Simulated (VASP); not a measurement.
# Hf3N4 (Fd-3m) in VASP: further runs

Hf3N4 is run at these levels: PBEsol; tasks: single point.

Program: VASP 6.6.1. These are calculated values, not measurements. Logs are shortened: lines on timing, memory, paths and dates and some standing lists are left out, and cuts for length are marked.

## Step 1: The cell of the first run

The structure is cubic, space group Fd-3m (No. 227). Conventional cell: a = 9.094 Å, b = 9.094 Å, c = 9.094 Å, α = 90.00°, β = 90.00°, γ = 90.00°. Hf (site symmetry -3m) has 6 N at 2.20 Å within 2.9 Å. Hf (site symmetry -43m) has 4 N at 2.09 Å within 2.8 Å. Within 2.8 Å of N (site symmetry 3m) lie 4 Hf at 2.09 to 2.20 Å.

## Step 2: Single point, PBEsol (13.43 Å³/atom)

The input, INCAR:

```
SYSTEM = Hf3N4
  ALGO = Normal
  EDIFF = 1E-6
  ENCUT = 600
  GGA = PS
  GGA_COMPAT = .False.
  ISIF = 2
  ISMEAR = 0
  LASPH = .True.
  LCHARG = .False.
  LREAL = .False.
  LWAVE = .False.
  NBANDS = 63
  NELM = 120
  PREC = Accurate
  SIGMA = 0.02
```

The input, KPOINTS:

```
k-points
0
Gamma
  6 6 6
  0 0 0
```

The input, POSCAR:

```
Hf3N4
1.0
    0.0000000000      4.5468903889      4.5468903889
    4.5468903889      0.0000000000      4.5468903889
    4.5468903889      4.5468903889      0.0000000000
Hf N
6 8
Direct
    0.6250000000      0.6250000000      0.1250000000
    0.6250000000      0.6250000000      0.6250000000
    0.2500000000      0.2500000000      0.2500000000
    0.6250000000      0.1250000000      0.6250000000
    0.0000000000      0.0000000000      0.0000000000
    0.1250000000      0.6250000000      0.6250000000
    0.8671502551      0.8671502551      0.3985492347
    0.8671502551      0.3985492347      0.8671502551
    0.3985492347      0.8671502551      0.8671502551
    0.8671502551      0.8671502551      0.8671502551
    0.3828497449      0.3828497449      0.3828497449
    0.8514507653      0.3828497449      0.3828497449
    0.3828497449      0.3828497449      0.8514507653
    0.3828497449      0.8514507653      0.3828497449
```

Potentials or basis: VASP PAW PBE potentials, release 64 (Hf_pv, N).

On the command line:

```
$ cat potpaw_PBE.64/Hf_pv/POTCAR potpaw_PBE.64/N/POTCAR > POTCAR
$ mpirun -np 1 vasp_std > vasp.out
```

OUTCAR:

```text
SYSTEM = Hf3N4
   EDIFF = 1E-6
   ENCUT = 600
   GGA = PS
   ISIF = 2
   ISMEAR = 0
   LASPH = .True.
   LREAL = .False.
   NELM = 120
   PREC = Accurate

 ion  position               nearest neighbor table
   1  0.625  0.625  0.125-   8 2.20   9 2.20  10 2.20  11 2.20  12 2.20  14 2.20   2 3.22   2 3.22
                             4 3.22   6 3.22   4 3.22   6 3.22   5 3.77   3 3.77   3 3.77   5 3.77
   2  0.625  0.625  0.625-   7 2.20   8 2.20   9 2.20  12 2.20  13 2.20  14 2.20   1 3.22   4 3.22
                             6 3.22   1 3.22   4 3.22   6 3.22   3 3.77   5 3.77   3 3.77   5 3.77
   3  0.250  0.250  0.250-  11 2.09  12 2.09  13 2.09  14 2.09   4 3.77   6 3.77   1 3.77   2 3.77
                             4 3.77   6 3.77   1 3.77   2 3.77   6 3.77   1 3.77   2 3.77   4 3.77
   4  0.625  0.125  0.625-   7 2.20   9 2.20  10 2.20  11 2.20  12 2.20  13 2.20   2 3.22   1 3.22
                             1 3.22   2 3.22   6 3.22   6 3.22   5 3.77   5 3.77   3 3.77   3 3.77
   5  0.000  0.000  0.000-   7 2.09   8 2.09   9 2.09  10 2.09   2 3.77   6 3.77   2 3.77   4 3.77
                             6 3.77   1 3.77   4 3.77   6 3.77   1 3.77   2 3.77   4 3.77   1 3.77
   6  0.125  0.625  0.625-   7 2.20   8 2.20  10 2.20  11 2.20  13 2.20  14 2.20   2 3.22   1 3.22
                             4 3.22   1 3.22   2 3.22   4 3.22   5 3.77   5 3.77   5 3.77   3 3.77
   7  0.867  0.867  0.399-   5 2.09   4 2.20   2 2.20   6 2.20
   8  0.867  0.399  0.867-   5 2.09   2 2.20   1 2.20   6 2.20
   9  0.399  0.867  0.867-   5 2.09   2 2.20   4 2.20   1 2.20
  10  0.867  0.867  0.867-   5 2.09   4 2.20   1 2.20   6 2.20
  11  0.383  0.383  0.383-   3 2.09   1 2.20   4 2.20   6 2.20
  12  0.851  0.383  0.383-   3 2.09   2 2.20   1 2.20   4 2.20
  13  0.383  0.383  0.851-   3 2.09   2 2.20   4 2.20   6 2.20
  14  0.383  0.851  0.383-   3 2.09   2 2.20   1 2.20   6 2.20

  LATTYP: Found a face centered cubic cell.
 ALAT       =     9.0937807778

  Lattice vectors:

 A1 = (   0.0000000000,   4.5468903889,   4.5468903889)
 A2 = (   4.5468903889,   0.0000000000,   4.5468903889)
 A3 = (   4.5468903889,   4.5468903889,   0.0000000000)

Analysis of symmetry for initial positions (statically):
=====================================================================
 Subroutine PRICEL returns:
 Original cell was already a primitive cell.

 Routine SETGRP: Setting up the symmetry group for a
 face centered cubic supercell.

 Subroutine GETGRP returns: Found 48 space group operations
 (whereof 24 operations were pure point group operations)
 out of a pool of 48 trial point group operations.

The static configuration has the point symmetry T_d .
 The point group associated with its full space group is O_h .

Analysis of symmetry for dynamics (positions and initial velocities):
=====================================================================
 Subroutine PRICEL returns:
 Original cell was already a primitive cell.

 Routine SETGRP: Setting up the symmetry group for a
 face centered cubic supercell.

 Subroutine GETGRP returns: Found 48 space group operations
 (whereof 24 operations were pure point group operations)
 out of a pool of 48 trial point group operations.

The dynamic configuration has the point symmetry T_d .
 The point group associated with its full space group is O_h .

 Subroutine INISYM returns: Found 48 space group operations
 (whereof 24 operations are pure point group operations),
 and found     1 'primitive' translations

----------------------------------------------------------------------------------------

                                     Primitive cell

  volume of cell :     188.0068

  direct lattice vectors                    reciprocal lattice vectors
     0.000000000  4.546890389  4.546890389    -0.109965264  0.109965264  0.109965264
     4.546890389  0.000000000  4.546890389     0.109965264 -0.109965264  0.109965264
     4.546890389  4.546890389  0.000000000     0.109965264  0.109965264 -0.109965264

  length of vectors
     6.430274055  6.430274055  6.430274055     0.190465424  0.190465424  0.190465424

  position of ions in fractional coordinates (direct lattice)
     0.625000000  0.625000000  0.125000000
     0.625000000  0.625000000  0.625000000
     0.250000000  0.250000000  0.250000000
     0.625000000  0.125000000  0.625000000
[... 41 lines left out ...]
     0.018327544  0.018327544 -0.018327544     0.000000000  0.000000000  0.166666667

  Length of vectors
     0.031744237  0.031744237  0.031744237

  Shift w.r.t. Gamma in fractional coordinates (k-lattice)
     0.000000000  0.000000000  0.000000000

 Subroutine IBZKPT returns following result:
 ===========================================

 Found     16 irreducible k-points:

 Following reciprocal coordinates:
            Coordinates               Weight
  0.000000  0.000000  0.000000      1.000000
  0.166667  0.000000  0.000000      8.000000
  0.333333  0.000000  0.000000      8.000000
  0.500000  0.000000  0.000000      4.000000
  0.166667  0.166667  0.000000      6.000000
  0.333333  0.166667  0.000000     24.000000
[... 8 lines left out ...]
 -0.333333  0.333333  0.166667     24.000000
 -0.333333  0.500000  0.166667     12.000000
   k-points           NKPTS =     16   k-points in BZ     NKDIM =     16   number of bands    NBANDS=     63
   number of dos      NEDOS =    301   number of ions     NIONS =     14
   total plane-waves  NPLWV = 157464
   dimension x,y,z NGX =    54 NGY =   54 NGZ =   54
   dimension x,y,z NGXF=   108 NGYF=  108 NGZF=  108
   ions per type =               6   8
   NGX,Y,Z   is equivalent  to a cutoff of  13.96, 13.96, 13.96 a.u.
   NGXF,Y,Z  is equivalent  to a cutoff of  27.92, 27.92, 27.92 a.u.
 SYSTEM =  Hf3N4
   PREC   = accura    normal or accurate (medium, high low for compatibility)
   ISTART =      0    job   : 0-new  1-cont  2-samecut
   ICHARG =      2    charge: 1-file 2-atom 10-const
   ISPIN  =      1    spin polarized calculation?
   LNONCOLLINEAR =      F non collinear calculations
   LSORBIT =      F    spin-orbit coupling
   LASPH  =      T    aspherical Exc in radial PAW
   ENCUT  =  600.0 eV  44.10 Ry    6.64 a.u.  12.84 12.84 12.84*2*pi/ulx,y,z
   NELM   =    120;   NELMIN=  2; NELMDL= -5     # of ELM steps
   EDIFF  = 0.1E-05   stopping-criterion for ELM
   LREAL  =      F    real-space projection
   EDIFFG = 0.1E-04   stopping-criterion for IOM
   NSW    =      0    number of steps for IOM
   IBRION =     -1    ionic relax: 0-MD 1-quasi-New 2-CG
   NFREE  =      0    steps in history (QN), initial steepest desc. (CG)
   ISIF   =      2    stress and relaxation
   ISYM   =      2    0-nonsym 1-usesym 2-fastsym
   POTIM  = 0.5000    time-step for ionic-motion
   TEBEG  =    0.0;   TEEND  =   0.0 temperature during run
   PSTRESS=    0.0 pullay stress
   NELECT =     100.0000    total number of electrons
   NUPDOWN=      -1.0000    fix difference up-down
   EMIN   =  10.00;   EMAX   =-10.00  energy-range for DOS
   EFERMI =   0.00;   METHOD = LEGACY
   ISMEAR =     0;   SIGMA  =   0.02  broadening in eV -4-tet -1-fermi 0-gaus
   EFERMI_NEDOS =   21; number of points for ismear=-14 and -15
   IALGO  =     38    algorithm
   IMIX   =      4    mixing-type and parameters
     AMIX     =   0.40;   BMIX     =  1.00
     AMIX_MAG =   1.60;   BMIX_MAG =  1.00
  volume/ion in A,a.u.               =      13.43        90.62
  Fermi-wavevector in a.u.,A,eV,Ry     =   1.326428  2.506585 23.938243  1.759411
  Thomas-Fermi vector in A             =   2.455815
   LORBIT       =      0    0 simple, 1 ext, 2 COOP (PROOUT), +10 PAW based schemes
   GGA     = PS    functional components
   LHFCALC =     F    Hartree Fock is set to
   AEXX    =    0.0000 exact exchange contribution
   IVDW    =     0    specifies the selected vdW correction
   LEPSILON=     F    determine dielectric tensor
   LRPA    =     F    only Hartree local field effects (RPA)
 non-spin polarized calculation
 Gauss-broadening in eV      SIGMA  =   0.02
  energy-cutoff  :      600.00
  volume of cell :      188.01
 maximum number of plane-waves:      6314
 NGX is ok and might be reduce to    54
   NGX = 25   NGY = 25   NGZ = 25

 number of electron     100.0000000 magnetization

 Free energy of the ion-electron system (eV)
  ---------------------------------------------------
  ext. energy  EPLUGINS =         0.00000000
  ---------------------------------------------------
  free energy    TOTEN  =      -156.20914179 eV

  energy without entropy =     -156.20914179  energy(sigma->0) =     -156.20914179

 E-fermi :   4.1036     XC(G=0): -11.5045

 val. band max:        3.9374550485   @ k =   0.5000   0.5000   0.0000
 cond. band min:       4.7869155112   @ k =   0.0000   0.0000   0.0000
 fundamental gap:      0.8494604627
 Fermi energy:         4.1035606130

 k-point     1 :       0.0000    0.0000    0.0000
  band No.  band energies     occupation
      1     -26.3423      2.00000
      2     -26.0656      2.00000
      3     -26.0656      2.00000
      4     -26.0656      2.00000
      5     -25.9818      2.00000
      6     -25.9818      2.00000
[... 1029 lines left out ...]
     61       8.7137      0.00000
     62       8.7260      0.00000
 [bands above 62 left out]

------------------------ aborting loop because EDIFF is reached ----------------------------------------

  FORCE on cell =-STRESS in cart. coord.  units (eV):
  Direction    XX          YY          ZZ          XY          YZ          ZX
  --------------------------------------------------------------------------------------
  -------------------------------------------------------------------------------------
  Total       -9.4305156     -9.4305156     -9.4305156      0.0000000     -0.0000000      0.0000000
  in kB      -80.3660400    -80.3660400    -80.3660400      0.0000000     -0.0000000      0.0000000
  external PRESSURE =     -80.3660400 kB  Pullay stress =       0.0000000 kB

 VOLUME and BASIS-vectors are now :
 -----------------------------------------------------------------------------
  energy-cutoff  :      600.00
  volume of cell :      188.01
      direct lattice vectors                 reciprocal lattice vectors
     0.000000000  4.546890389  4.546890389    -0.109965264  0.109965264  0.109965264
     4.546890389  0.000000000  4.546890389     0.109965264 -0.109965264  0.109965264
     4.546890389  4.546890389  0.000000000     0.109965264  0.109965264 -0.109965264

 POSITION                                       TOTAL-FORCE (eV/Angst)
 -----------------------------------------------------------------------------------
      3.41017      3.41017      5.68361        -0.000000     -0.000000     -0.000000
      5.68361      5.68361      5.68361        -0.000000     -0.000000     -0.000000
      2.27345      2.27345      2.27345        -0.000000     -0.000000     -0.000000
      3.41017      5.68361      3.41017        -0.000000     -0.000000     -0.000000
      0.00000      0.00000      0.00000        -0.000000     -0.000000     -0.000000
      5.68361      3.41017      3.41017        -0.000000     -0.000000     -0.000000
      5.75500      5.75500      7.88567         0.025644      0.025644     -0.025644
      5.75500      7.88567      5.75500         0.025644     -0.025644      0.025644
      7.88567      5.75500      5.75500        -0.025644      0.025644      0.025644
      7.88567      7.88567      7.88567        -0.025644     -0.025644     -0.025644
      3.48155      3.48155      3.48155         0.025644      0.025644      0.025644
      3.48155      5.61223      5.61223         0.025644     -0.025644     -0.025644
      5.61223      5.61223      3.48155        -0.025644     -0.025644      0.025644
      5.61223      3.48155      5.61223        -0.025644      0.025644     -0.025644
 -----------------------------------------------------------------------------------
    total drift:                               -0.000000     -0.000000      0.000000

  FREE ENERGIE OF THE ION-ELECTRON SYSTEM (eV)
  ---------------------------------------------------
  free  energy   TOTEN  =      -156.2091417888 eV

  energy  without entropy=     -156.2091417888  energy(sigma->0) =     -156.20914179
```

Run time: 8.2 min. Hardware: 1 thread of Oxide Virtual Turin-like, shared host; peak memory 0.45 GiB.

Results:

- Free energy: -156.2091 eV
- Pressure: -8.0 GPa
- Largest force: 0.044 eV/Å
- Band gap on the k mesh: 0.85 eV (least direct gap 1.02 eV)

Forces in eV/Å, atoms in the order of the input:
```
Hf   0.000  0.000  0.000
Hf   0.000  0.000  0.000
Hf   0.000  0.000  0.000
Hf   0.000  0.000  0.000
Hf   0.000  0.000  0.000
Hf   0.000  0.000  0.000
N    0.026  0.026 -0.026
N    0.026 -0.026  0.026
N   -0.026  0.026  0.026
N   -0.026 -0.026 -0.026
N    0.026  0.026  0.026
N    0.026 -0.026 -0.026
N   -0.026 -0.026  0.026
N   -0.026  0.026 -0.026
```

Caveat: the cell stands under tension; the PAW data sets were made with another functional, which shifts forces and pressure a little; spin-orbit coupling is left out, which moves the levels of the heavy elements. A k mesh can miss the band edges.

## Step 3: Single point, PBEsol (13.82 Å³/atom)

This run uses another cell than the first one, of 13.82 Å³/atom.

The input, INCAR:

```
SYSTEM = Hf3N4
PREC = Accurate
ENCUT = 600
EDIFF = 1E-6
ISMEAR = 0
SIGMA = 0.02
LREAL = .False.
LASPH = .True.
NELM = 120
ALGO = Normal
ISIF = 2
LWAVE = .False.
LCHARG = .False.
GGA = PS
NBANDS = 63
GGA_COMPAT = .False.
```

The input, KPOINTS:

```
Automatic mesh
0
Gamma
  6 6 6
  0 0 0
```

The input, POSCAR:

```
Hf3N4
1.0
    0.0000000000      4.5906131710      4.5906131710
    4.5906131710      0.0000000000      4.5906131710
    4.5906131710      4.5906131710      0.0000000000
Hf N
6 8
Direct
    0.6250000000      0.6250000000      0.1250000000
    0.6250000000      0.6250000000      0.6250000000
    0.2500000000      0.2500000000      0.2500000000
    0.6250000000      0.1250000000      0.6250000000
    0.0000000000      0.0000000000      0.0000000000
    0.1250000000      0.6250000000      0.6250000000
    0.8670675344      0.8670675344      0.3987973967
    0.8670675344      0.3987973967      0.8670675344
    0.3987973967      0.8670675344      0.8670675344
    0.8670675344      0.8670675344      0.8670675344
    0.3829324656      0.3829324656      0.3829324656
    0.8512026033      0.3829324656      0.3829324656
    0.3829324656      0.3829324656      0.8512026033
    0.3829324656      0.8512026033      0.3829324656
```

Potentials or basis: VASP PAW PBE potentials, release 64 (Hf_pv, N).

On the command line:

```
$ cat potpaw_PBE.64/Hf_pv/POTCAR potpaw_PBE.64/N/POTCAR > POTCAR
$ mpirun -np 1 vasp_std > vasp.out
```

OUTCAR:

```text
SYSTEM = Hf3N4
   PREC = Accurate
   ENCUT = 600
   EDIFF = 1E-6
   ISMEAR = 0
   LREAL = .False.
   LASPH = .True.
   NELM = 120
   ISIF = 2
   GGA = PS

 ion  position               nearest neighbor table
   1  0.625  0.625  0.125-  10 2.22  11 2.22   8 2.22   9 2.22  12 2.22  14 2.22   2 3.25   2 3.25
                             4 3.25   6 3.25   4 3.25   6 3.25   5 3.81   3 3.81   3 3.81   5 3.81
   2  0.625  0.625  0.625-   7 2.22   8 2.22   9 2.22  12 2.22  13 2.22  14 2.22   1 3.25   4 3.25
                             6 3.25   1 3.25   4 3.25   6 3.25   3 3.81   5 3.81   5 3.81   3 3.81
   3  0.250  0.250  0.250-  12 2.11  13 2.11  14 2.11  11 2.11   4 3.81   6 3.81   1 3.81   2 3.81
[... 1281 lines left out ...]
     4.590613171  0.000000000  4.590613171     0.108917912 -0.108917912  0.108917912
     4.590613171  4.590613171  0.000000000     0.108917912  0.108917912 -0.108917912

 POSITION                                       TOTAL-FORCE (eV/Angst)
 -----------------------------------------------------------------------------------
      3.44296      3.44296      5.73827        -0.000000     -0.000000     -0.000000
      5.73827      5.73827      5.73827        -0.000000     -0.000000     -0.000000
      2.29531      2.29531      2.29531        -0.000000     -0.000000     -0.000000
      3.44296      5.73827      3.44296        -0.000000     -0.000000     -0.000000
      0.00000      0.00000      0.00000        -0.000000     -0.000000     -0.000000
      5.73827      3.44296      3.44296        -0.000000     -0.000000     -0.000000
      5.81110      5.81110      7.96074         0.024541      0.024541     -0.024541
      5.81110      7.96074      5.81110         0.024541     -0.024541      0.024541
      7.96074      5.81110      5.81110        -0.024541      0.024541      0.024541
      7.96074      7.96074      7.96074        -0.024541     -0.024541     -0.024541
      3.51579      3.51579      3.51579         0.024541      0.024541      0.024541
      3.51579      5.66544      5.66544         0.024541     -0.024541     -0.024541
      5.66544      5.66544      3.51579        -0.024541     -0.024541      0.024541
      5.66544      3.51579      5.66544        -0.024541      0.024541     -0.024541
 -----------------------------------------------------------------------------------
    total drift:                               -0.000000     -0.000000      0.000000

  FREE ENERGIE OF THE ION-ELECTRON SYSTEM (eV)
  ---------------------------------------------------
  free  energy   TOTEN  =      -155.8469621437 eV

  energy  without entropy=     -155.8469621437  energy(sigma->0) =     -155.84696214
```

stdout:

```text
POSCAR found type information on POSCAR HfN
 POSCAR found :  2 types and      14 ions
 scaLAPACK will be used
 -----------------------------------------------------------------------------
|                                                                             |
|                                                                             |
|     You enforced a specific xc type in the INCAR file but a different       |
|     I HOPE YOU KNOW WHAT YOU ARE DOING!                                     |
|                                                                             |
 -----------------------------------------------------------------------------

 LDA part: xc-table for (Slater+PW92), standard interpolation
 POSCAR, INCAR and KPOINTS ok, starting setup
 FFT: planning ... GRIDC
 FFT: planning ... GRID_SOFT
 FFT: planning ... GRID
 WAVECAR not read
 entering main loop
```

Wall time 7.3 min (1 thread of Oxide Virtual Turin-like, shared host); peak memory 0.45 GiB.

Results:

| Property | Result |
| --- | --- |
| Free energy | -155.8470 eV |
| Pressure | -13.5 GPa |
| Largest force | 0.043 eV/Å |
| Band gap on the k mesh | 0.89 eV (least direct gap 1.05 eV) |

Forces in eV/Å, atoms in the order of the input:
```
Hf   0.000  0.000  0.000
Hf   0.000  0.000  0.000
Hf   0.000  0.000  0.000
Hf   0.000  0.000  0.000
Hf   0.000  0.000  0.000
Hf   0.000  0.000  0.000
N    0.025  0.025 -0.025
N    0.025 -0.025  0.025
N   -0.025  0.025  0.025
N   -0.025 -0.025 -0.025
N    0.025  0.025  0.025
N    0.025 -0.025 -0.025
N   -0.025 -0.025  0.025
N   -0.025  0.025 -0.025
```

Levels at points of the mesh, in eV from the valence-band top:
```tsv
k point	band 47	band 48	band 49	band 50	band 51	band 52	band 53	band 54
(0.00, 0.00, 0.00)	-0.61	-0.16	-0.16	-0.16	0.89	0.89	2.62	3.57
(0.50, 0.00, 0.00)	-1.37	-0.53	-0.53	-0.17	2.25	2.66	2.66	3.36
(0.50, 0.50, 0.00)	-1.33	-1.33	0.00	0.00	2.54	2.54	2.94	2.94
```

Caveat: the cell stands under tension; the PAW data sets were made with another functional, which shifts forces and pressure a little; spin-orbit coupling is left out, which moves the levels of the heavy elements.

(Continued in part 2 of 2.)
